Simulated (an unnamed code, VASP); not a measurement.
One calculation of CdTe, two programs

```
CELL_PARAMETERS angstrom
4.53070 0.00000 0.00000
0.00000 6.40738 0.00000
0.00000 0.00000 20.53070
ATOMIC_POSITIONS crystal
Cd 0.25000 0.08330 0.41472
Cd 0.75000 0.67183 0.50000
Cd 0.25000 0.08331 0.58528
Te 0.75000 0.87471 0.38053
Te 0.25000 0.41213 0.50000
Te 0.75000 0.87472 0.61947
```

Alike in both runs: functional LDA; k mesh 7 × 5 × 1; occupations fermi-dirac, width 0.02 eV; no spin polarisation.

The unnamed code relaxed the structure, and its values are those at the end. VASP's run is a single point on that final structure, the one shown.

|  | VASP | unnamed code |
| --- | --- | --- |
| version | VASP 6.6.1 | unnamed code |
| potentials or method | VASP PAW LDA potentials, release 64 (Cd, Te), cutoff 520 eV | all-electron LAPW, scalar-relativistic |

VASP gave:

| Quantity | Value |
| --- | --- |
| gap on the k mesh at the Fermi level (eV) | 1.47 |
| rms of the force components (eV/Å) | 0.024 |

What did the unnamed code give for the same quantities?

gap on the k mesh at the Fermi level (eV): 1.45; rms of the force components (eV/Å): 0.004.

LDA's correlation is that of Perdew and Zunger in VASP and of Perdew and Wang (1992) in the unnamed code. The unnamed code ran all-electron here, and VASP with PAW potentials.

Spin-orbit coupling is off throughout.

Time and hardware:

- unnamed code: 218 s of wall time on 2 threads of an Intel Xeon Platinum 8488C (Sapphire Rapids), started by `dft run input.yaml --threads 2 --pin off --max-ram 4096MiB --backend cpu --events-out ev --progress --plain --runs-dir out`.

Each time is that of a single run on a host shared with other jobs, which can slow it. The unnamed code's time covers its whole relaxation, of 2 steps. The unnamed code was a development build.
